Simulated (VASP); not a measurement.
# MgV2C4O12 (C2) in VASP: electric field gradients with PBE

Aim: the electric field gradients of MgV2C4O12 with PBE.

Program: VASP 6.6.1. These are calculated values, not measurements. Logs are shortened: lines on timing, memory, paths and dates and some standing lists are left out, and cuts for length are marked.

## Step 1: The cell of the first run

The structure is monoclinic, space group C2 (No. 5). The conventional cell has a = 8.810 Å, b = 8.640 Å, c = 5.873 Å, α = 90.00°, β = 109.92°, γ = 90.00°. Within 3.0 Å of Mg (site symmetry 2) lie 8 O at 2.16 to 2.97 Å and 2 C at 2.97 Å. V (site symmetry 2) has 6 O at 1.98 to 2.16 Å within 2.6 Å. Within 2.6 Å of V (site symmetry 2) lie 6 O at 1.98 to 2.09 Å. Within 1.7 Å of C (site symmetry 1) lie 3 O at 1.28 to 1.32 Å. C (site symmetry 1) has 3 O at 1.27 to 1.32 Å within 1.7 Å. O (site symmetry 1) has 1 C at 1.32 Å within 1.8 Å. O (site symmetry 1) has 1 C at 1.27 Å within 1.7 Å. Within 1.7 Å of O (site symmetry 1) lie 1 C at 1.28 Å.

## Step 2: Electric field gradients, PBE, collinear spin, ferromagnetic start

The input, INCAR:

```
SYSTEM = MgV2C4O12
ALGO = Normal ; EDIFF = 1E-8
ENCUT = 520 ; GGA = PE
ISIF = 2 ; ISMEAR = -1
ISPIN = 2 ; KPAR = 4
LASPH = .True. ; LCHARG = .False.
LEFG = .True. ; LMAXMIX = 4
LORBIT = 11 ; LREAL = Auto
LWAVE = .False. ; MAGMOM = 0 2 2 0 0 0 0 0 0 0 0 0 0 0 0 0 0 0 0
NBANDS = 77 ; NELM = 150
PREC = Accurate ; SIGMA = 0.02
```

The input, KPOINTS:

```
k-points
0
Gamma
  4 4 4
  0 0 0
```

The input, POSCAR:

```
MgV2C4O12
1.0
    4.4049765143     -4.3200442947      0.0000000000
    4.4049765143      4.3200442947      0.0000000000
   -2.0011539625      0.0000000000      5.5214684444
Mg V C O
1 2 4 12
Direct
    0.5961480000      0.4038520000      0.0000000000
    0.8045820000      0.1954180000      0.5000000000
    0.1952785000      0.8047215000      0.0000000000
    0.3133990000      0.1249080000      0.4850670000
    0.1181170000      0.3068150000      0.9629800000
    0.8750920000      0.6866010000      0.5149330000
    0.6931850000      0.8818830000      0.0370200000
    0.6725310000      0.0958580000      0.1293600000
    0.2016900000      0.1179670000      0.9640250000
    0.1242720000      0.2091170000      0.4943810000
    0.4981120000      0.2410320000      0.6180670000
    0.9041420000      0.3274690000      0.8706400000
    0.2550970000      0.4808780000      0.0444440000
    0.7589680000      0.5018880000      0.3819330000
    0.0681560000      0.6672440000      0.6507780000
    0.5191220000      0.7449030000      0.9555560000
    0.8820330000      0.7983100000      0.0359750000
    0.7908830000      0.8757280000      0.5056190000
    0.3327560000      0.9318440000      0.3492220000
```

Potentials or basis: VASP PAW PBE potentials, release 64 (Mg, V_sv, C, O).

The run is started by

```sh
$ cat potpaw_PBE.64/Mg/POTCAR potpaw_PBE.64/V_sv/POTCAR potpaw_PBE.64/C/POTCAR potpaw_PBE.64/O/POTCAR > POTCAR
$ mpirun -np 4 vasp_std > vasp.out
```

OUTCAR:

```text
SYSTEM = MgV2C4O12
   EDIFF = 1E-8
   ENCUT = 520
   GGA = PE
   ISIF = 2
   ISMEAR = -1
   ISPIN = 2
   LASPH = .True.
   LORBIT = 11
   LREAL = Auto
   NELM = 150
   PREC = Accurate

 ion  position               nearest neighbor table
   1  0.596  0.404  0.000-  11 2.16  14 2.16  13 2.21  16 2.21  12 2.21   8 2.21
   2  0.805  0.195  0.500-  10 1.98  18 1.98  12 2.07   8 2.07  14 2.16  11 2.16
   3  0.195  0.805  0.000-  15 1.98  19 1.98  17 2.00   9 2.00  13 2.09  16 2.09
   4  0.313  0.125  0.485-  10 1.28  19 1.28  11 1.32
   5  0.118  0.307  0.963-   9 1.27  13 1.30  12 1.32
   6  0.875  0.687  0.515-  18 1.28  15 1.28  14 1.32
   7  0.693  0.882  0.037-  17 1.27  16 1.30   8 1.32
   8  0.673  0.096  0.129-   7 1.32   2 2.07   1 2.21
   9  0.202  0.118  0.964-   5 1.27   3 2.00
  10  0.124  0.209  0.494-   4 1.28   2 1.98
  11  0.498  0.241  0.618-   4 1.32   2 2.16   1 2.16
  12  0.904  0.327  0.871-   5 1.32   2 2.07   1 2.21
  13  0.255  0.481  0.044-   5 1.30   3 2.09   1 2.21
  14  0.759  0.502  0.382-   6 1.32   2 2.16   1 2.16
  15  0.068  0.667  0.651-   6 1.28   3 1.98
  16  0.519  0.745  0.956-   7 1.30   3 2.09   1 2.21
  17  0.882  0.798  0.036-   7 1.27   3 2.00
  18  0.791  0.876  0.506-   6 1.28   2 1.98
  19  0.333  0.932  0.349-   4 1.28   3 1.98

  LATTYP: Found a base centered monoclinic cell.
 ALAT       =     8.8099530286
 B/A-ratio  =     0.9807190301
 C/A-ratio  =     0.6666237068
 COS(beta)  =    -0.3407423828

  Lattice vectors:

 A1 = (   4.4049765143,  -4.3200442947,   0.0000000000)
 A2 = (   4.4049765143,   4.3200442947,   0.0000000000)
 A3 = (  -2.0011539625,   0.0000000000,   5.5214684444)

Analysis of symmetry for initial positions (statically):
=====================================================================
 Subroutine PRICEL returns:
 Original cell was already a primitive cell.

 Routine SETGRP: Setting up the symmetry group for a
 base centered monoclinic supercell.

 Subroutine GETGRP returns: Found  2 space group operations
 (whereof  2 operations were pure point group operations)
 out of a pool of  4 trial point group operations.

The static configuration has the point symmetry C_2 .

Analysis of symmetry for dynamics (positions and initial velocities):
=====================================================================
 Subroutine PRICEL returns:
 Original cell was already a primitive cell.

 Routine SETGRP: Setting up the symmetry group for a
 base centered monoclinic supercell.

 Subroutine GETGRP returns: Found  2 space group operations
 (whereof  2 operations were pure point group operations)
 out of a pool of  4 trial point group operations.

The dynamic configuration has the point symmetry C_2 .

Analysis of structural, dynamic, and magnetic symmetry:
=====================================================================
 Subroutine PRICEL returns:
 Original cell was already a primitive cell.

 Routine SETGRP: Setting up the symmetry group for a
 base centered monoclinic supercell.

 Subroutine GETGRP returns: Found  2 space group operations
 (whereof  2 operations were pure point group operations)
 out of a pool of  4 trial point group operations.

The overall configuration has the point symmetry C_2 .

 Subroutine INISYM returns: Found  2 space group operations
 (whereof  2 operations are pure point group operations),
 and found     1 'primitive' translations

----------------------------------------------------------------------------------------

                                     Primitive cell

  volume of cell :     210.1437

  direct lattice vectors                    reciprocal lattice vectors
     4.404976514 -4.320044295  0.000000000     0.113507983 -0.115739554  0.041138866
     4.404976514  4.320044295  0.000000000     0.113507983  0.115739554  0.041138866
[... 160 lines left out ...]
  ext. energy  EPLUGINS =         0.00000000
  ---------------------------------------------------
  free energy    TOTEN  =      -147.90978477 eV

  energy without entropy =     -147.90814697  energy(sigma->0) =     -147.90896587

 E-fermi :   3.2795     XC(G=0):  -9.7569

 val. band max:        3.2359068483   @ k =   0.0000   0.0000   0.0000
 cond. band min:       3.3288604119   @ k =   0.0000   0.0000   0.0000
 fundamental gap:      0.0929535636
 Fermi energy:         3.2795355395

 spin component 1

 k-point     1 :       0.0000    0.0000    0.0000
  band No.  band energies     occupation
      1     -62.5466      1.00000
      2     -62.4605      1.00000
      3     -36.5527      1.00000
      4     -36.4157      1.00000
      5     -36.3528      1.00000
      6     -36.3410      1.00000
[... 1741 lines left out ...]
     69       7.5033      0.00000
     70       7.7247      0.00000
 Fermi energy:         3.2795355395

 spin component 2

 k-point     1 :       0.0000    0.0000    0.0000
  band No.  band energies     occupation
      1     -60.6214      1.00000
      2     -60.6150      1.00000
      3     -34.9282      1.00000
      4     -34.8806      1.00000
      5     -34.6137      1.00000
      6     -34.4053      1.00000
[... 1741 lines left out ...]
     69       7.8223      0.00000
     70       8.0087      0.00000
 [bands above 70 left out]

------------------------ aborting loop because EDIFF is reached ----------------------------------------

  FORCE on cell =-STRESS in cart. coord.  units (eV):
  Direction    XX          YY          ZZ          XY          YZ          ZX
  --------------------------------------------------------------------------------------
  -------------------------------------------------------------------------------------
  Total       -2.5501384     -2.4812729     -2.7757803      0.0000000      0.0000000     -0.0572168
  in kB      -19.4427610    -18.9177173    -21.1631001      0.0000000      0.0000000     -0.4362321
  external PRESSURE =     -19.8411928 kB  Pullay stress =       0.0000000 kB

 VOLUME and BASIS-vectors are now :
 -----------------------------------------------------------------------------
  energy-cutoff  :      520.00
  volume of cell :      210.14
      direct lattice vectors                 reciprocal lattice vectors
     4.404976514 -4.320044295  0.000000000     0.113507983 -0.115739554  0.041138866
     4.404976514  4.320044295  0.000000000     0.113507983  0.115739554  0.041138866
    -2.001153963  0.000000000  5.521468444     0.000000000  0.000000000  0.181111241

 POSITION                                       TOTAL-FORCE (eV/Angst)
 -----------------------------------------------------------------------------------
      4.40498     -0.83073      0.00000        -0.000000     -0.050584      0.000000
      3.40440     -2.63162      2.76073        -0.000000     -0.319487      0.000000
      4.40498      2.63282      0.00000        -0.000000      0.007867      0.000000
      0.96004     -0.81429      2.67828         0.153192      0.108159      0.183071
     -0.05526      0.81518      5.31706        -0.098680      0.190505     -0.083237
      5.84876     -0.81429      2.84319        -0.153192      0.108159     -0.183071
[... 11 lines left out ...]
      6.32956      0.36653      2.79176         0.300706      0.272077      0.028636
      4.87169      2.58809      1.92822        -0.215532     -0.059628     -0.616855
 -----------------------------------------------------------------------------------
    total drift:                                0.000000     -0.010806      0.000000

  FREE ENERGIE OF THE ION-ELECTRON SYSTEM (eV)
  ---------------------------------------------------
  free  energy   TOTEN  =      -147.9097847705 eV

  energy  without entropy=     -147.9081469674  energy(sigma->0) =     -147.90896587

 Electric field gradients (V/A^2)
---------------------------------------------------------------------
 ion       V_xx      V_yy      V_zz      V_xy      V_xz      V_yz
---------------------------------------------------------------------
   1       8.265    -3.488    -4.777    -0.000    -1.421     0.000
   2      35.531   -39.197     3.666    -0.000    30.801     0.000
   3      41.315   -51.392    10.077    -0.000    -5.726    -0.000
   4       2.888    -9.945     7.057     8.663   -18.825   -12.796
   5     -10.657   -13.914    24.570    -7.025   -14.408     8.786
   6       2.888    -9.945     7.057    -8.663   -18.825    12.796
[... 11 lines left out ...]
  18     -31.003    85.241   -54.239    76.277   -47.425    19.590
  19     -33.964    -9.894    43.858    79.643    11.926    71.352
---------------------------------------------------------------------

 Electric field gradients after diagonalization (V/A^2)
 (convention: |V_zz| > |V_xx| > |V_yy|)
----------------------------------------------------------------------
 ion       V_xx      V_yy      V_zz     asymmetry (V_yy - V_xx)/ V_zz
----------------------------------------------------------------------
   1      -4.930    -3.488     8.418       0.171
   2     -39.197   -15.079    54.276       0.444
   3      42.332     9.060   -51.392       0.647
   4     -17.066   -12.757    29.823       0.144
   5     -19.670   -12.512    32.182       0.222
   6     -17.066   -12.757    29.823       0.144
[... 11 lines left out ...]
  18    -113.237    -9.854   123.091       0.840
  19    -112.928    -3.529   116.457       0.939
----------------------------------------------------------------------

           NMR quadrupolar parameters

 Cq : quadrupolar parameter    Cq=e*Q*V_zz/h
 eta: asymmetry parameters     (V_yy - V_xx)/ V_zz
 Q  : nuclear electric quadrupole moment in mb (millibarn)
----------------------------------------------------------------------
 ion       Cq(MHz)       eta       Q (mb)
----------------------------------------------------------------------
   1       0.020       0.171       1.000
   2       0.131       0.444       1.000
   3      -0.124       0.647       1.000
   4       0.072       0.144       1.000
   5       0.078       0.222       1.000
   6       0.072       0.144       1.000
[... 11 lines left out ...]
  18       0.298       0.840       1.000
  19       0.282       0.939       1.000
----------------------------------------------------------------------

 total charge

# of ion       s       p       d       tot
------------------------------------------
    1        0.104   0.108   0.044   0.256
    2        2.184   6.179   2.863  11.226
    3        2.198   6.207   2.870  11.275
    4        0.845   1.695   0.000   2.540
    5        0.848   1.695   0.000   2.543
    6        0.845   1.695   0.000   2.540
[... 11 lines left out ...]
   18        1.563   3.610   0.000   5.173
   19        1.571   3.590   0.000   5.161
--------------------------------------------------
tot         26.631  62.487   5.777  94.895

 magnetization (x)

# of ion       s       p       d       tot
------------------------------------------
    1        0.001   0.000   0.000   0.002
    2        0.012   0.014   1.866   1.893
    3        0.012   0.013   1.777   1.802
    4        0.003   0.019   0.000   0.022
    5        0.003   0.016   0.000   0.019
    6        0.003   0.019   0.000   0.022
[... 11 lines left out ...]
   18       -0.001  -0.019   0.000  -0.021
   19       -0.000  -0.015   0.000  -0.015
--------------------------------------------------
tot          0.033   0.005   3.644   3.682
```

It took 26 min on 4 MPI ranks of AMD EPYC 7R43 (Zen 3), shared host; peak memory 0.75 GiB.

Results:

- Free energy: -147.9098 eV
- Pressure: -2.0 GPa
- Largest force: 0.656 eV/Å
- Band gap on the k mesh: 0.09 eV
- Net moment: 4.00 μB per cell
- Site moments: Mg +0.00; V +1.89, +1.80; C +0.02; O -0.00, +0.00, -0.02, -0.01 (each value once) μB
- Largest electric field gradient by atom: Mg +8.4; V +54.3, -51.4; C +29.8, +32.2 (each value once); O -131.4, -122.1, +123.1, +124.9, +114.0, +116.5 (each value once) V/Å²
- Valence electrons inside the program's atomic spheres: Mg 0.26; V 11.23, 11.28; C 2.54; O 5.16, 5.19, 5.17, 5.14 (each value once)

Forces in eV/Å, atoms in the order of the input:
```
Mg   0.000 -0.051  0.000
V    0.000 -0.319  0.000
V    0.000  0.008  0.000
C    0.153  0.108  0.183
C   -0.099  0.191 -0.083
C   -0.153  0.108 -0.183
C    0.099  0.191  0.083
O    0.030  0.024  0.137
O   -0.306 -0.402  0.043
O   -0.301  0.272 -0.029
O    0.062 -0.093 -0.028
O   -0.030  0.024 -0.137
O    0.236  0.140 -0.033
O   -0.062 -0.093  0.028
O    0.216 -0.060  0.617
O   -0.236  0.140  0.033
O    0.306 -0.402 -0.043
O    0.301  0.272  0.029
O   -0.216 -0.060 -0.617
```

Stress tensor (GPa, compression positive):
```
-1.94  0.00 -0.04
 0.00 -1.89  0.00
-0.04  0.00 -2.12
```

Electric field gradients, principal values (V/Å²):
| atom | least | middle | greatest (by size) |
| --- | --- | --- | --- |
| 1 Mg | -3.488 | -4.930 | 8.418 |
| 2 V | -15.079 | -39.197 | 54.276 |
| 3 V | 9.060 | 42.332 | -51.392 |
| 4 C | -12.757 | -17.066 | 29.823 |
| 5 C | -12.512 | -19.670 | 32.182 |
| 6 C | -12.757 | -17.066 | 29.823 |
| 7 C | -12.512 | -19.670 | 32.182 |
| 8 O | 3.041 | 128.381 | -131.422 |
| 9 O | 0.761 | 121.386 | -122.147 |
| 10 O | -9.854 | -113.237 | 123.091 |
| 11 O | -17.282 | -107.634 | 124.916 |
| 12 O | 3.041 | 128.381 | -131.422 |
| 13 O | -30.242 | -83.735 | 113.977 |
| 14 O | -17.282 | -107.634 | 124.916 |
| 15 O | -3.529 | -112.928 | 116.457 |
| 16 O | -30.242 | -83.735 | 113.977 |
| 17 O | 0.761 | 121.386 | -122.147 |
| 18 O | -9.854 | -113.237 | 123.091 |
| 19 O | -3.529 | -112.928 | 116.457 |

Caveat: without QUAD_EFG the Cq values of the log hold for a quadrupole moment of 1 mb, not for the nuclei.
